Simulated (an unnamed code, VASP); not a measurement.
## One calculation of Si12F, two programs

```
Si F
1.0
     7.66719    0.00000    0.00000
     0.00000    5.42152    0.00000
     0.00000    0.00000   20.68779
Si F
12 1
Direct
  0.25000 0.00000 0.19335
  0.75000 0.00000 0.19335
  0.00000 0.25000 0.19335
  0.50000 0.25000 0.19335
  0.00000 0.50389 0.28357
  0.50000 0.50389 0.28357
  0.25000 0.74611 0.28357
  0.75000 0.74611 0.28357
  0.25000 0.00859 0.37161
  0.75000 0.00859 0.37161
  0.00000 0.24141 0.37161
  0.50000 0.24141 0.37161
  0.25000 0.84192 0.47795
```

Alike in both runs: task single point; functional PBE; dispersion D3(BJ); k mesh 4 × 5 × 1; occupations gaussian, width 0.05 eV; collinear spin.

|  | VASP | unnamed code |
| --- | --- | --- |
| version | VASP 6.6.1 | unnamed code |
| potentials or method | VASP PAW PBE potentials, release 64 (Si, F) | scalar-relativistic, plane waves, PAW |
| plane-wave cutoff (eV) | 520 | 420 |
| valence electrons in the cell | 55 | 55 |

|  | VASP | unnamed code | unnamed code less VASP |
| --- | --- | --- | --- |
| gap on the k mesh at the Fermi level (eV) | none | none | - |
| rms of the force components (eV/Å) | 0.689 | 0.692 | +0.0033 |
| net moment per atom (μB) | 0.03 | 0.02 | -0.002 |
| size of the moment on the site where the two differ most (μB) | 0.03 | 0.03 | -0.003 |

Site moments also hang on the region over which each program counts them. Atom by atom the forces differ by 0.005 eV/Å (rms over components). A gap of «none» marks a metal or a gap that the smearing closes.

Run times:

- unnamed code: 42 s of wall time on 2 threads of an AMD EPYC 9R45 (Zen 5), started by `dft run input.yaml --threads 2 --pin off --max-ram 6144MiB --backend cpu --events-out ev --progress --plain --runs-dir out`.

Each time is that of a single run on a host shared with other jobs, which can slow it. A run may also have computed things that aren't shown. The unnamed code was a development build. These times show the scale of the cost.
